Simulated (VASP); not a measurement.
# FeCuSO (P4/nmm) in VASP: settings compared

The runs below take FeCuSO through single point, with PBE, PBE+D3(BJ).

All numbers are computed with VASP 6.6.1; they aren't measurements. Logs are shortened: lines on timing, memory, paths and dates and some standing lists are left out, and cuts for length are marked.

**1. The cell of the first run**

The structure is tetragonal, space group P4/nmm (No. 129). Conventional cell: a = 3.786 Å, b = 3.786 Å, c = 8.565 Å, α = 90.00°, β = 90.00°, γ = 90.00°. Within 3.1 Å of Cu (site symmetry -4m2) lie 4 S at 2.32 Å and 4 Cu at 2.68 Å. Within 3.1 Å of S (site symmetry 4mm) lie 4 Cu at 2.32 Å. Fe (site symmetry -4m2) has 4 O at 2.00 Å within 2.6 Å. O (site symmetry 4mm) has 4 Fe at 2.00 Å within 2.6 Å.

**2. Single point, PBE**

INCAR

```
SYSTEM = FeCuSO
PREC = Accurate ; ENCUT = 520
EDIFF = 1E-7 ; ISMEAR = -1
SIGMA = 0.1 ; LREAL = .False.
LASPH = .True. ; NELM = 80
ALGO = Normal ; ISIF = 2
LWAVE = .False. ; LCHARG = .False.
GGA = PE ; NBANDS = 41
```

KPOINTS

```
regular mesh
0
Gamma
  5 5 2
  0 0 0
```

POSCAR

```
FeCuSO
1.0
    3.7863880000      0.0000000000      0.0000000000
    0.0000000000      3.7863880000      0.0000000000
    0.0000000000      0.0000000000      8.5646720000
Cu S Fe O
2 2 2 2
Direct
    0.7500000000      0.2500000000      0.5000000000
    0.2500000000      0.7500000000      0.5000000000
    0.2500000000      0.2500000000      0.3442000000
    0.7500000000      0.7500000000      0.6558000000
    0.2500000000      0.7500000000      0.0000000000
    0.7500000000      0.2500000000      0.0000000000
    0.2500000000      0.2500000000      0.9256000000
    0.7500000000      0.7500000000      0.0744000000
```

Potentials or basis: VASP PAW PBE potentials, release 64 (Cu, S, Fe, O).

The run is started by

```
$ cat potpaw_PBE.64/Cu/POTCAR potpaw_PBE.64/S/POTCAR potpaw_PBE.64/Fe/POTCAR potpaw_PBE.64/O/POTCAR > POTCAR
$ mpirun -np 1 vasp_std > vasp.out
```

OUTCAR:

```text
SYSTEM = FeCuSO
   PREC = Accurate
   ENCUT = 520
   EDIFF = 1E-7
   ISMEAR = -1
   LREAL = .False.
   LASPH = .True.
   NELM = 80
   ISIF = 2
   GGA = PE

 ion  position               nearest neighbor table
   1  0.750  0.250  0.500-   3 2.32   4 2.32   4 2.32   3 2.32   2 2.68   2 2.68   2 2.68   2 2.68

   2  0.250  0.750  0.500-   3 2.32   4 2.32   3 2.32   4 2.32   1 2.68   1 2.68   1 2.68   1 2.68

   3  0.250  0.250  0.344-   1 2.32   2 2.32   2 2.32   1 2.32
   4  0.750  0.750  0.656-   1 2.32   2 2.32   1 2.32   2 2.32
   5  0.250  0.750  0.000-   7 2.00   8 2.00   7 2.00   8 2.00   6 2.68   6 2.68   6 2.68   6 2.68

   6  0.750  0.250  0.000-   7 2.00   8 2.00   8 2.00   7 2.00   5 2.68   5 2.68   5 2.68   5 2.68

   7  0.250  0.250  0.926-   5 2.00   6 2.00   5 2.00   6 2.00
   8  0.750  0.750  0.074-   5 2.00   6 2.00   6 2.00   5 2.00

  LATTYP: Found a simple tetragonal cell.
 ALAT       =     3.7863880000
 C/A-ratio  =     2.2619636445

  Lattice vectors:

 A1 = (   3.7863880000,   0.0000000000,   0.0000000000)
 A2 = (   0.0000000000,   3.7863880000,   0.0000000000)
 A3 = (   0.0000000000,   0.0000000000,   8.5646720000)

Analysis of symmetry for initial positions (statically):
=====================================================================
 Subroutine PRICEL returns:
 Original cell was already a primitive cell.

 Routine SETGRP: Setting up the symmetry group for a
 simple tetragonal supercell.

 Subroutine GETGRP returns: Found 16 space group operations
 (whereof  4 operations were pure point group operations)
 out of a pool of 16 trial point group operations.

The static configuration has the point symmetry C_2h.
 The point group associated with its full space group is D_4h.

Analysis of symmetry for dynamics (positions and initial velocities):
=====================================================================
 Subroutine PRICEL returns:
 Original cell was already a primitive cell.

 Routine SETGRP: Setting up the symmetry group for a
 simple tetragonal supercell.

 Subroutine GETGRP returns: Found 16 space group operations
 (whereof  4 operations were pure point group operations)
 out of a pool of 16 trial point group operations.

The dynamic configuration has the point symmetry C_2h.
 The point group associated with its full space group is D_4h.

 Subroutine INISYM returns: Found 16 space group operations
 (whereof  4 operations are pure point group operations),
 and found     1 'primitive' translations

----------------------------------------------------------------------------------------

                                     Primitive cell

  volume of cell :     122.7894

  direct lattice vectors                    reciprocal lattice vectors
     3.786388000  0.000000000  0.000000000     0.264103943  0.000000000  0.000000000
     0.000000000  3.786388000  0.000000000     0.000000000  0.264103943  0.000000000
     0.000000000  0.000000000  8.564672000     0.000000000  0.000000000  0.116758704

  length of vectors
     3.786388000  3.786388000  8.564672000     0.264103943  0.264103943  0.116758704

  position of ions in fractional coordinates (direct lattice)
     0.750000000  0.250000000  0.500000000
     0.250000000  0.750000000  0.500000000
     0.250000000  0.250000000  0.344200000
     0.750000000  0.750000000  0.655800000
     0.250000000  0.750000000  0.000000000
     0.750000000  0.250000000  0.000000000
     0.250000000  0.250000000  0.925600000
     0.750000000  0.750000000  0.074400000

  ion indices of the primitive-cell ions
   primitive index   ion index
                 1           1
                 2           2
                 3           3
                 4           4
                 5           5
                 6           6
                 7           7
                 8           8

----------------------------------------------------------------------------------------

 KPOINTS: regular mesh

Automatic generation of k-mesh.
 Grid dimensions read from file:
 generate k-points for:    5    5    2

 Generating k-lattice:

  Cartesian coordinates                     Fractional coordinates (reciprocal lattice)
     0.052820789  0.000000000  0.000000000     0.200000000  0.000000000  0.000000000
     0.000000000  0.052820789  0.000000000     0.000000000  0.200000000  0.000000000
     0.000000000  0.000000000  0.058379352     0.000000000  0.000000000  0.500000000

  Length of vectors
     0.052820789  0.052820789  0.058379352

  Shift w.r.t. Gamma in fractional coordinates (k-lattice)
     0.000000000  0.000000000  0.000000000

 Subroutine IBZKPT returns following result:
 ===========================================

 Found     12 irreducible k-points:

 Following reciprocal coordinates:
            Coordinates               Weight
  0.000000  0.000000  0.000000      1.000000
  0.200000  0.000000  0.000000      4.000000
  0.400000  0.000000  0.000000      4.000000
  0.200000  0.200000  0.000000      4.000000
  0.400000  0.200000  0.000000      8.000000
  0.400000  0.400000  0.000000      4.000000
  0.000000  0.000000  0.500000      1.000000
  0.200000  0.000000  0.500000      4.000000
  0.400000  0.000000  0.500000      4.000000
  0.200000  0.200000  0.500000      4.000000
  0.400000  0.200000  0.500000      8.000000
  0.400000  0.400000  0.500000      4.000000
   k-points           NKPTS =     12   k-points in BZ     NKDIM =     12   number of bands    NBANDS=     41
   number of dos      NEDOS =    301   number of ions     NIONS =      8
   total plane-waves  NPLWV =  50176
   dimension x,y,z NGX =    28 NGY =   28 NGZ =   64
   dimension x,y,z NGXF=    56 NGYF=   56 NGZF=  128
   ions per type =               2   2   2   2
   NGX,Y,Z   is equivalent  to a cutoff of  12.29, 12.29, 12.42 a.u.
   NGXF,Y,Z  is equivalent  to a cutoff of  24.59, 24.59, 24.85 a.u.
 SYSTEM =  FeCuSO
   PREC   = accura    normal or accurate (medium, high low for compatibility)
   ISTART =      0    job   : 0-new  1-cont  2-samecut
   ICHARG =      2    charge: 1-file 2-atom 10-const
   ISPIN  =      1    spin polarized calculation?
   LNONCOLLINEAR =      F non collinear calculations
   LSORBIT =      F    spin-orbit coupling
   LASPH  =      T    aspherical Exc in radial PAW
   ENCUT  =  520.0 eV  38.22 Ry    6.18 a.u.   7.04  7.04 15.92*2*pi/ulx,y,z
   NELM   =     80;   NELMIN=  2; NELMDL= -5     # of ELM steps
   EDIFF  = 0.1E-06   stopping-criterion for ELM
   LREAL  =      F    real-space projection
   EDIFFG = 0.1E-05   stopping-criterion for IOM
   NSW    =      0    number of steps for IOM
   IBRION =     -1    ionic relax: 0-MD 1-quasi-New 2-CG
   NFREE  =      0    steps in history (QN), initial steepest desc. (CG)
   ISIF   =      2    stress and relaxation
   ISYM   =      2    0-nonsym 1-usesym 2-fastsym
   POTIM  = 0.5000    time-step for ionic-motion
   TEBEG  =    0.0;   TEEND  =   0.0 temperature during run
   PSTRESS=    0.0 pullay stress
   NELECT =      62.0000    total number of electrons
   NUPDOWN=      -1.0000    fix difference up-down
   EMIN   =  10.00;   EMAX   =-10.00  energy-range for DOS
   EFERMI =   0.00;   METHOD = LEGACY
   ISMEAR =    -1;   SIGMA  =   0.10  broadening in eV -4-tet -1-fermi 0-gaus
   EFERMI_NEDOS =   21; number of points for ismear=-14 and -15
   IALGO  =     38    algorithm
   IMIX   =      4    mixing-type and parameters
     AMIX     =   0.40;   BMIX     =  1.00
     AMIX_MAG =   1.60;   BMIX_MAG =  1.00
  volume/ion in A,a.u.               =      15.35       103.58
  Fermi-wavevector in a.u.,A,eV,Ry     =   1.303622  2.463489 23.122159  1.699431
  Thomas-Fermi vector in A             =   2.434612
   LORBIT       =      0    0 simple, 1 ext, 2 COOP (PROOUT), +10 PAW based schemes
   GGA     = PE    functional components
   LHFCALC =     F    Hartree Fock is set to
   AEXX    =    0.0000 exact exchange contribution
   IVDW    =     0    specifies the selected vdW correction
   LEPSILON=     F    determine dielectric tensor
   LRPA    =     F    only Hartree local field effects (RPA)
 non-spin polarized calculation
  energy-cutoff  :      520.00
  volume of cell :      122.79
 maximum number of plane-waves:      3324
   NGX = 15   NGY = 15   NGZ = 31

 number of electron      61.9999987 magnetization

 Free energy of the ion-electron system (eV)
  ---------------------------------------------------
  ext. energy  EPLUGINS =         0.00000000
  ---------------------------------------------------
  free energy    TOTEN  =       -43.64436158 eV

  energy without entropy =      -43.22629516  energy(sigma->0) =      -43.43532837

 E-fermi :   3.7289     XC(G=0): -10.2529

 val. band max:        3.7012754559   @ k =   0.0000   0.0000   0.0000
 cond. band min:       3.7338905952   @ k =   0.4000   0.4000   0.5000
 fundamental gap:      0.0326151392
 Fermi energy:         3.7289408975

 k-point     1 :       0.0000    0.0000    0.0000
  band No.  band energies     occupation
      1     -16.1548      2.00000
      2     -15.4999      2.00000
      3      -9.8392      2.00000
      4      -8.8599      2.00000
      5      -1.9806      2.00000
      6      -1.9806      2.00000
[... 33 lines left out ...]
     40       8.8140      0.00000
     41       9.8979      0.00000

 k-point     2 :       0.2000    0.0000    0.0000
  band No.  band energies     occupation
      1     -16.0360      2.00000
      2     -15.4997      2.00000
      3      -9.6523      2.00000
      4      -8.8350      2.00000
      5      -2.2517      2.00000
      6      -2.1281      2.00000
[... 33 lines left out ...]
     40       9.1918      0.00000
     41      10.0782      0.00000

 k-point     3 :       0.4000    0.0000    0.0000
  band No.  band energies     occupation
      1     -15.7740      2.00000
      2     -15.5648      2.00000
      3      -9.2261      2.00000
      4      -8.8959      2.00000
      5      -2.6734      2.00000
      6      -2.6504      2.00000
[... 33 lines left out ...]
     40       9.5411      0.00000
     41      10.7209      0.00000

 k-point     4 :       0.2000    0.2000    0.0000
  band No.  band energies     occupation
      1     -15.9269      2.00000
      2     -15.4876      2.00000
      3      -9.4777      2.00000
      4      -8.7956      2.00000
      5      -2.5593      2.00000
      6      -2.5533      2.00000
[... 297 lines left out ...]
     40       9.9456      0.00000
     41      10.4968      0.00000

 k-point    11 :       0.4000    0.2000    0.5000
  band No.  band energies     occupation
      1     -15.6924      2.00000
      2     -15.5211      2.00000
      3      -9.0917      2.00000
      4      -8.8114      2.00000
      5      -2.9989      2.00000
      6      -2.9871      2.00000
[... 33 lines left out ...]
     40       9.6741      0.00000
     41      10.4320      0.00000

 k-point    12 :       0.4000    0.4000    0.5000
  band No.  band energies     occupation
      1     -15.5361      2.00000
      2     -15.4692      2.00000
      3      -8.8162      2.00000
      4      -8.7033      2.00000
      5      -3.4424      2.00000
      6      -3.4294      2.00000
[... 33 lines left out ...]
     40       9.2555      0.00000
     41      10.0911      0.00000

------------------------ aborting loop because EDIFF is reached ----------------------------------------

  FORCE on cell =-STRESS in cart. coord.  units (eV):
  Direction    XX          YY          ZZ          XY          YZ          ZX
  --------------------------------------------------------------------------------------
  -------------------------------------------------------------------------------------
  Total       -7.7341310     -7.7341310     -2.2127966      0.0000000     -0.0000000     -0.0000000
  in kB     -100.9162582   -100.9162582    -28.8729473      0.0000000     -0.0000000     -0.0000000
  external PRESSURE =     -76.9018212 kB  Pullay stress =       0.0000000 kB

 VOLUME and BASIS-vectors are now :
 -----------------------------------------------------------------------------
  energy-cutoff  :      520.00
  volume of cell :      122.79
      direct lattice vectors                 reciprocal lattice vectors
     3.786388000  0.000000000  0.000000000     0.264103943  0.000000000  0.000000000
     0.000000000  3.786388000  0.000000000     0.000000000  0.264103943  0.000000000
     0.000000000  0.000000000  8.564672000     0.000000000  0.000000000  0.116758704

 POSITION                                       TOTAL-FORCE (eV/Angst)
 -----------------------------------------------------------------------------------
      2.83979      0.94660      4.28234         0.000000     -0.000000      0.000000
      0.94660      2.83979      4.28234         0.000000     -0.000000      0.000000
      0.94660      0.94660      2.94796         0.000000      0.000000     -0.185538
      2.83979      2.83979      5.61671        -0.000000      0.000000      0.185538
      0.94660      2.83979      0.00000        -0.000000      0.000000      0.000000
      2.83979      0.94660      0.00000         0.000000      0.000000      0.000000
      0.94660      0.94660      7.92746         0.000000      0.000000      0.769329
      2.83979      2.83979      0.63721        -0.000000      0.000000     -0.769329
 -----------------------------------------------------------------------------------
    total drift:                                0.000000      0.000000     -0.000000

  FREE ENERGIE OF THE ION-ELECTRON SYSTEM (eV)
  ---------------------------------------------------
  free  energy   TOTEN  =       -43.6443615756 eV

  energy  without entropy=      -43.2262951617  energy(sigma->0) =      -43.43532837
```

It took 70 s on 1 thread of Intel Xeon Platinum 8488C (Sapphire Rapids), shared host; peak memory 0.24 GiB.

Results:

```yaml
Free_energy: -43.6444 eV
Pressure: -7.7 GPa
Largest_force: 0.769 eV/Å
Band_gap_on_the_k_mesh: zero (band 31 reaches 4.16 eV, above the bottom of band 32 at 3.47 eV)
```

Forces in eV/Å, atoms in the order of the input:
```
Cu   0.000  0.000  0.000
Cu   0.000  0.000  0.000
S    0.000  0.000 -0.186
S    0.000  0.000  0.186
Fe   0.000  0.000  0.000
Fe   0.000  0.000  0.000
O    0.000  0.000  0.769
O    0.000  0.000 -0.769
```

Stress tensor (GPa, compression positive):
```
-10.09   0.00   0.00
  0.00 -10.09   0.00
  0.00   0.00  -2.89
```

Caveat: the k points lie up to 0.37 Å⁻¹ apart; the run has no spin polarisation; semilocal functionals often make such compounds metallic where correlation or magnetic order opens a gap, which also shifts bond lengths. With open d or f shells a metallic result of PBE can be an artefact of self-interaction; +U or a hybrid may open a gap.

(Continued in part 2 of 2.)
